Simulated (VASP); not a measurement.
# ZnSe in VASP: a series of runs

ZnSe is run at these levels: PBEsol; tasks: single point.

Program: VASP 6.6.1. These are calculated values, not measurements. Logs are shortened: lines on timing, memory, paths and dates and some standing lists are left out, and cuts for length are marked.

### 1 The cell of the first run

Symmetry: F-43m, No. 216, cubic system. The conventional cell has a = 5.886 Å, b = 5.886 Å, c = 5.886 Å, α = 90.00°, β = 90.00°, γ = 90.00°. Within 3.4 Å of Zn (site symmetry -43m) lie 4 Se at 2.55 Å. Se (site symmetry -43m) has 4 Zn at 2.55 Å within 3.4 Å.

### 2 Single point, PBEsol

INCAR

```
SYSTEM = ZnSe
PREC = Accurate
ENCUT = 520
EDIFF = 1E-7
ISMEAR = 0
SIGMA = 0.05
LREAL = .False.
LASPH = .True.
NELM = 100
ALGO = Normal
ISIF = 2
LWAVE = .False.
LCHARG = .True.
GGA = PS
LELF = .True.
LVHAR = .True.
NBANDS = 16
```

KPOINTS

```
regular mesh
0
Gamma
  10 10 10
  0 0 0
```

POSCAR

```
ZnSe
1.0
    0.0000000000      2.9428979572      2.9428979572
    2.9428979572      0.0000000000      2.9428979572
    2.9428979572      2.9428979572      0.0000000000
Zn Se
1 1
Direct
    0.0000000000      0.0000000000      0.0000000000
    0.2500000000      0.2500000000      0.2500000000
```

Potentials or basis: VASP PAW PBE potentials, release 64 (Zn, Se).

On the command line:

```console
> cat potpaw_PBE.64/Zn/POTCAR potpaw_PBE.64/Se/POTCAR > POTCAR
> mpirun -np 1 vasp_std > vasp.out
```

OUTCAR:

```text
SYSTEM = ZnSe
   PREC = Accurate
   ENCUT = 520
   EDIFF = 1E-7
   ISMEAR = 0
   LREAL = .False.
   LASPH = .True.
   NELM = 100
   ISIF = 2
   GGA = PS

 ion  position               nearest neighbor table
   1  0.000  0.000  0.000-   2 2.55   2 2.55   2 2.55   2 2.55
   2  0.250  0.250  0.250-   1 2.55   1 2.55   1 2.55   1 2.55

  LATTYP: Found a face centered cubic cell.
 ALAT       =     5.8857959144

  Lattice vectors:

 A1 = (   0.0000000000,   2.9428979572,   2.9428979572)
 A2 = (   2.9428979572,   0.0000000000,   2.9428979572)
 A3 = (   2.9428979572,   2.9428979572,   0.0000000000)

Analysis of symmetry for initial positions (statically):
=====================================================================
 Subroutine PRICEL returns:
 Original cell was already a primitive cell.

 Routine SETGRP: Setting up the symmetry group for a
 face centered cubic supercell.

 Subroutine GETGRP returns: Found 24 space group operations
 (whereof 24 operations were pure point group operations)
 out of a pool of 48 trial point group operations.

The static configuration has the point symmetry T_d .

Analysis of symmetry for dynamics (positions and initial velocities):
=====================================================================
 Subroutine PRICEL returns:
 Original cell was already a primitive cell.

 Routine SETGRP: Setting up the symmetry group for a
 face centered cubic supercell.

 Subroutine GETGRP returns: Found 24 space group operations
 (whereof 24 operations were pure point group operations)
 out of a pool of 48 trial point group operations.

The dynamic configuration has the point symmetry T_d .

 Subroutine INISYM returns: Found 24 space group operations
 (whereof 24 operations are pure point group operations),
 and found     1 'primitive' translations

----------------------------------------------------------------------------------------

                                     Primitive cell

  volume of cell :      50.9748

  direct lattice vectors                    reciprocal lattice vectors
     0.000000000  2.942897957  2.942897957    -0.169900556  0.169900556  0.169900556
     2.942897957  0.000000000  2.942897957     0.169900556 -0.169900556  0.169900556
     2.942897957  2.942897957  0.000000000     0.169900556  0.169900556 -0.169900556

  length of vectors
     4.161886204  4.161886204  4.161886204     0.294276396  0.294276396  0.294276396

  position of ions in fractional coordinates (direct lattice)
     0.000000000  0.000000000  0.000000000
     0.250000000  0.250000000  0.250000000

  ion indices of the primitive-cell ions
   primitive index   ion index
                 1           1
                 2           2

----------------------------------------------------------------------------------------

 KPOINTS: regular mesh

Automatic generation of k-mesh.
 Grid dimensions read from file:
 generate k-points for:   10   10   10

 Generating k-lattice:

  Cartesian coordinates                     Fractional coordinates (reciprocal lattice)
    -0.016990056  0.016990056  0.016990056     0.100000000  0.000000000  0.000000000
     0.016990056 -0.016990056  0.016990056     0.000000000  0.100000000  0.000000000
     0.016990056  0.016990056 -0.016990056     0.000000000  0.000000000  0.100000000

  Length of vectors
     0.029427640  0.029427640  0.029427640

  Shift w.r.t. Gamma in fractional coordinates (k-lattice)
     0.000000000  0.000000000  0.000000000

 Subroutine IBZKPT returns following result:
 ===========================================

 Found     47 irreducible k-points:

 Following reciprocal coordinates:
            Coordinates               Weight
  0.000000  0.000000  0.000000      1.000000
  0.100000  0.000000  0.000000      8.000000
  0.200000  0.000000  0.000000      8.000000
  0.300000  0.000000  0.000000      8.000000
  0.400000  0.000000  0.000000      8.000000
  0.500000  0.000000  0.000000      4.000000
[... 16 lines left out ...]
  0.300000  0.300000  0.000000      6.000000
  0.400000  0.300000  0.000000     24.000000
 [... further k-points ...]
   k-points           NKPTS =     47   k-points in BZ     NKDIM =     47   number of bands    NBANDS=     16
   number of dos      NEDOS =    301   number of ions     NIONS =      2
   total plane-waves  NPLWV =  32768
   dimension x,y,z NGX =    32 NGY =   32 NGZ =   32
   dimension x,y,z NGXF=    64 NGYF=   64 NGZF=   64
   ions per type =               1   1
   NGX,Y,Z   is equivalent  to a cutoff of  12.78, 12.78, 12.78 a.u.
   NGXF,Y,Z  is equivalent  to a cutoff of  25.56, 25.56, 25.56 a.u.
 SYSTEM =  ZnSe
   PREC   = accura    normal or accurate (medium, high low for compatibility)
   ISTART =      0    job   : 0-new  1-cont  2-samecut
   ICHARG =      2    charge: 1-file 2-atom 10-const
   ISPIN  =      1    spin polarized calculation?
   LNONCOLLINEAR =      F non collinear calculations
   LSORBIT =      F    spin-orbit coupling
   LASPH  =      T    aspherical Exc in radial PAW
   ENCUT  =  520.0 eV  38.22 Ry    6.18 a.u.   7.74  7.74  7.74*2*pi/ulx,y,z
   NELM   =    100;   NELMIN=  2; NELMDL= -5     # of ELM steps
   EDIFF  = 0.1E-06   stopping-criterion for ELM
   LREAL  =      F    real-space projection
   EDIFFG = 0.1E-05   stopping-criterion for IOM
   NSW    =      0    number of steps for IOM
   IBRION =     -1    ionic relax: 0-MD 1-quasi-New 2-CG
   NFREE  =      0    steps in history (QN), initial steepest desc. (CG)
   ISIF   =      2    stress and relaxation
   ISYM   =      2    0-nonsym 1-usesym 2-fastsym
   POTIM  = 0.5000    time-step for ionic-motion
   TEBEG  =    0.0;   TEEND  =   0.0 temperature during run
   PSTRESS=    0.0 pullay stress
   NELECT =      18.0000    total number of electrons
   NUPDOWN=      -1.0000    fix difference up-down
   EMIN   =  10.00;   EMAX   =-10.00  energy-range for DOS
   EFERMI =   0.00;   METHOD = LEGACY
   ISMEAR =     0;   SIGMA  =   0.05  broadening in eV -4-tet -1-fermi 0-gaus
   EFERMI_NEDOS =   21; number of points for ismear=-14 and -15
   IALGO  =     38    algorithm
   IMIX   =      4    mixing-type and parameters
     AMIX     =   0.40;   BMIX     =  1.00
     AMIX_MAG =   1.60;   BMIX_MAG =  1.00
  volume/ion in A,a.u.               =      25.49       172.00
  Fermi-wavevector in a.u.,A,eV,Ry     =   1.157125  2.186650 18.217377  1.338939
  Thomas-Fermi vector in A             =   2.293740
   LORBIT       =      0    0 simple, 1 ext, 2 COOP (PROOUT), +10 PAW based schemes
   GGA     = PS    functional components
   LHFCALC =     F    Hartree Fock is set to
   AEXX    =    0.0000 exact exchange contribution
   IVDW    =     0    specifies the selected vdW correction
   LEPSILON=     F    determine dielectric tensor
   LRPA    =     F    only Hartree local field effects (RPA)
 non-spin polarized calculation
 Gauss-broadening in eV      SIGMA  =   0.05
  energy-cutoff  :      520.00
  volume of cell :       50.97
 maximum number of plane-waves:      1390
   NGX = 15   NGY = 15   NGZ = 15

 number of electron      17.9999992 magnetization

 Free energy of the ion-electron system (eV)
  ---------------------------------------------------
  ext. energy  EPLUGINS =         0.00000000
  ---------------------------------------------------
  free energy    TOTEN  =        -6.64158719 eV

  energy without entropy =       -6.64158719  energy(sigma->0) =       -6.64158719

 E-fermi :   0.8391     XC(G=0):  -9.0197

 val. band max:        0.5832980113   @ k =   0.0000   0.0000   0.0000
 cond. band min:       1.3297595681   @ k =   0.0000   0.0000   0.0000
 fundamental gap:      0.7464615568
 Fermi energy:         0.8391380220

 k-point     1 :       0.0000    0.0000    0.0000
  band No.  band energies     occupation
      1     -12.0393      2.00000
      2      -5.6164      2.00000
      3      -5.6164      2.00000
      4      -5.6164      2.00000
      5      -5.3388      2.00000
      6      -5.3388      2.00000
[... 8 lines left out ...]
     15      11.7648      0.00000
     16      11.7648      0.00000

 k-point     2 :       0.1000    0.0000    0.0000
  band No.  band energies     occupation
      1     -11.9870      2.00000
      2      -5.6097      2.00000
      3      -5.6084      2.00000
      4      -5.6084      2.00000
      5      -5.3395      2.00000
      6      -5.3395      2.00000
[... 8 lines left out ...]
     15      11.1980      0.00000
     16      11.1980      0.00000

 k-point     3 :       0.2000    0.0000    0.0000
  band No.  band energies     occupation
      1     -11.8444      2.00000
      2      -5.5887      2.00000
      3      -5.5887      2.00000
      4      -5.5789      2.00000
      5      -5.3397      2.00000
      6      -5.3397      2.00000
[... 8 lines left out ...]
     15      10.7502      0.00000
     16      11.0658      0.00000

 k-point     4 :       0.3000    0.0000    0.0000
  band No.  band energies     occupation
      1     -11.6549      2.00000
      2      -5.5674      2.00000
      3      -5.5674      2.00000
      4      -5.4953      2.00000
      5      -5.3360      2.00000
      6      -5.3360      2.00000
[... 8 lines left out ...]
     15      11.0440      0.00000
     16      11.0440      0.00000

 k-point     5 :       0.4000    0.0000    0.0000
  band No.  band energies     occupation
      1     -11.4890      2.00000
      2      -5.5535      2.00000
      3      -5.5535      2.00000
      4      -5.3388      2.00000
      5      -5.3290      2.00000
      6      -5.3290      2.00000
[... 8 lines left out ...]
     15      12.0747      0.00000
     16      12.0747      0.00000

 k-point     6 :       0.5000    0.0000    0.0000
  band No.  band energies     occupation
      1     -11.4222      2.00000
      2      -5.5490      2.00000
      3      -5.5490      2.00000
      4      -5.3252      2.00000
      5      -5.3252      2.00000
      6      -5.2178      2.00000
[... 8 lines left out ...]
     15      13.1499      0.00000
     16      13.1499      0.00000

 k-point     7 :       0.1000    0.1000    0.0000
  band No.  band energies     occupation
      1     -11.9696      2.00000
      2      -5.6163      2.00000
      3      -5.6014      2.00000
      4      -5.6014      2.00000
      5      -5.3442      2.00000
      6      -5.3354      2.00000
[... 8 lines left out ...]
     15      10.7776      0.00000
     16      11.9002      0.00000

 k-point     8 :       0.2000    0.1000    0.0000
  band No.  band energies     occupation
      1     -11.8569      2.00000
      2      -5.6047      2.00000
      3      -5.5814      2.00000
      4      -5.5788      2.00000
      5      -5.3482      2.00000
      6      -5.3323      2.00000
[... 8 lines left out ...]
     15      11.6468      0.00000
     16      11.6613      0.00000

 k-point     9 :       0.3000    0.1000    0.0000
  band No.  band energies     occupation
      1     -11.6822      2.00000
      2      -5.5769      2.00000
      3      -5.5585      2.00000
      4      -5.5241      2.00000
      5      -5.3458      2.00000
      6      -5.3285      2.00000
[... 8 lines left out ...]
     15      11.6669      0.00000
     16      11.7537      0.00000
[... 172 lines left out ...]
 k-point    19 :       0.5000    0.2000    0.0000
  band No.  band energies     occupation
      1     -11.3556      2.00000
      2      -5.5409      2.00000
      3      -5.5069      2.00000
      4      -5.3826      2.00000
      5      -5.3211      2.00000
      6      -5.2241      2.00000
[... 8 lines left out ...]
     15      13.2151      0.00000
     16      13.2474      0.00000

 k-point    20 :      -0.4000    0.2000    0.0000
  band No.  band energies     occupation
      1     -11.3406      2.00000
      2      -5.5366      2.00000
      3      -5.5126      2.00000
      4      -5.3538      2.00000
      5      -5.3321      2.00000
      6      -5.1959      2.00000
[... 8 lines left out ...]
     15      11.6977      0.00000
     16      13.1231      0.00000

 k-point    21 :      -0.3000    0.2000    0.0000
  band No.  band energies     occupation
      1     -11.4336      2.00000
      2      -5.5379      2.00000
      3      -5.5299      2.00000
      4      -5.3846      2.00000
      5      -5.3445      2.00000
      6      -5.2912      2.00000
[... 8 lines left out ...]
     15      11.8453      0.00000
     16      13.4545      0.00000

 k-point    22 :      -0.2000    0.2000    0.0000
  band No.  band energies     occupation
      1     -11.5903      2.00000
      2      -5.5550      2.00000
      3      -5.5484      2.00000
      4      -5.4887      2.00000
      5      -5.3499      2.00000
      6      -5.3191      2.00000
[... 8 lines left out ...]
     15      11.9947      0.00000
     16      13.0143      0.00000

 k-point    23 :       0.3000    0.3000    0.0000
  band No.  band energies     occupation
      1     -11.5263      2.00000
      2      -5.5810      2.00000
      3      -5.5016      2.00000
      4      -5.5016      2.00000
      5      -5.3471      2.00000
      6      -5.3152      2.00000
[... 8 lines left out ...]
     15      12.9415      0.00000
     16      14.3554      0.00000

 k-point    24 :       0.4000    0.3000    0.0000
  band No.  band energies     occupation
      1     -11.3949      2.00000
      2      -5.5559      2.00000
      3      -5.4774      2.00000
      4      -5.4659      2.00000
      5      -5.3117      2.00000
      6      -5.3080      2.00000
[... 8 lines left out ...]
     15      13.4762      0.00000
     16      14.3798      0.00000

 [... further k-points ...]

------------------------ aborting loop because EDIFF is reached ----------------------------------------

  FORCE on cell =-STRESS in cart. coord.  units (eV):
  Direction    XX          YY          ZZ          XY          YZ          ZX
  --------------------------------------------------------------------------------------
  -------------------------------------------------------------------------------------
  Total       -1.9711226     -1.9711226     -1.9711226      0.0000000      0.0000000      0.0000000
  in kB      -61.9538945    -61.9538945    -61.9538945      0.0000000      0.0000000      0.0000000
  external PRESSURE =     -61.9538945 kB  Pullay stress =       0.0000000 kB

 VOLUME and BASIS-vectors are now :
 -----------------------------------------------------------------------------
  energy-cutoff  :      520.00
  volume of cell :       50.97
      direct lattice vectors                 reciprocal lattice vectors
     0.000000000  2.942897957  2.942897957    -0.169900556  0.169900556  0.169900556
     2.942897957  0.000000000  2.942897957     0.169900556 -0.169900556  0.169900556
     2.942897957  2.942897957  0.000000000     0.169900556  0.169900556 -0.169900556

 POSITION                                       TOTAL-FORCE (eV/Angst)
 -----------------------------------------------------------------------------------
      0.00000      0.00000      0.00000        -0.000000     -0.000000      0.000000
      1.47145      1.47145      1.47145         0.000000      0.000000     -0.000000
 -----------------------------------------------------------------------------------
    total drift:                                0.000000      0.000000      0.000000

  FREE ENERGIE OF THE ION-ELECTRON SYSTEM (eV)
  ---------------------------------------------------
  free  energy   TOTEN  =        -6.6415871885 eV

  energy  without entropy=       -6.6415871885  energy(sigma->0) =       -6.64158719
```

Wall time 28 s (1 thread of Intel Xeon Platinum 8488C (Sapphire Rapids), shared host); peak memory 0.19 GiB.

What came out:

```yaml
Free_energy: -6.6416 eV
Pressure: -6.2 GPa
Band_gap_on_the_k_mesh: 0.75 eV, direct
```

Caveat: the PAW data sets were made with another functional, which shifts forces and pressure a little. Expect the measured gap to be larger: semilocal functionals such as PBEsol lack the derivative discontinuity.

### 3 Single point, PBEsol

This run uses another cell than the first one, of 22.76 Å³/atom, 0.893 times its volume.

INCAR

```
PREC = Accurate
ENCUT = 520
EDIFF = 1E-7
ISMEAR = 0
SIGMA = 0.05
LREAL = False
LASPH = True
NELM = 60
ALGO = Normal
ISIF = 2
LWAVE = False
LCHARG = True
GGA = PS
LELF = True
LVHAR = True
NBANDS = 16
```

KPOINTS

```
Automatic mesh
0
Gamma
  10 10 10
```

POSCAR

```
ZnSe
1.0
    0.0000000000      2.8338000000      2.8338000000
    2.8338000000      0.0000000000      2.8338000000
    2.8338000000      2.8338000000      0.0000000000
Zn Se
1 1
Direct
    0.0000000000      0.0000000000      0.0000000000
    0.2323558473      0.2676441527      0.2676441527
```

Potentials or basis: VASP PAW PBE potentials, release 64 (Zn, Se).

On the command line:

```console
> cat potpaw_PBE.64/Zn/POTCAR potpaw_PBE.64/Se/POTCAR > POTCAR
> mpirun -np 1 vasp_std > vasp.out
```

Run time: 1.9 min. Hardware: 1 thread of Intel Xeon Platinum 8488C (Sapphire Rapids), shared host; peak memory 0.26 GiB.

Results (log left out):

```yaml
Free_energy: -6.7450 eV
Pressure: -0.6 GPa
Largest_force: 0.545 eV/Å
Band_gap_on_the_k_mesh: 1.08 eV, direct
```

Forces in eV/Å, atoms in the order of the input:
```
Zn   0.545  0.000  0.000
Se  -0.545  0.000  0.000
```

Stress tensor (GPa, compression positive):
```
-0.77  0.00  0.00
 0.00 -0.52 -1.85
 0.00 -1.85 -0.52
```

Levels at points of the mesh, in eV from the valence-band top:
```tsv
k point	band 6	band 7	band 8	band 9	band 10	band 11	band 12	band 13
(0.00, 0.00, 0.00)	-6.29	-0.23	-0.09	0.00	1.08	5.58	5.63	5.74
(0.50, 0.00, 0.00)	-6.13	-5.24	-1.10	-0.81	2.25	5.91	6.38	8.24
(0.00, 0.50, 0.00)	-6.15	-5.51	-1.12	-0.85	2.45	6.04	6.51	8.36
(0.50, 0.50, 0.00)	-6.12	-4.90	-2.30	-2.29	2.73	3.27	10.50	11.08
(0.00, 0.50, 0.50)	-6.12	-4.87	-2.37	-2.25	2.67	3.34	10.49	10.90
```

Caveat: the PAW data sets were made with another functional, which shifts forces and pressure a little. PBEsol gaps usually lie below the measured ones, often by a third to a half.
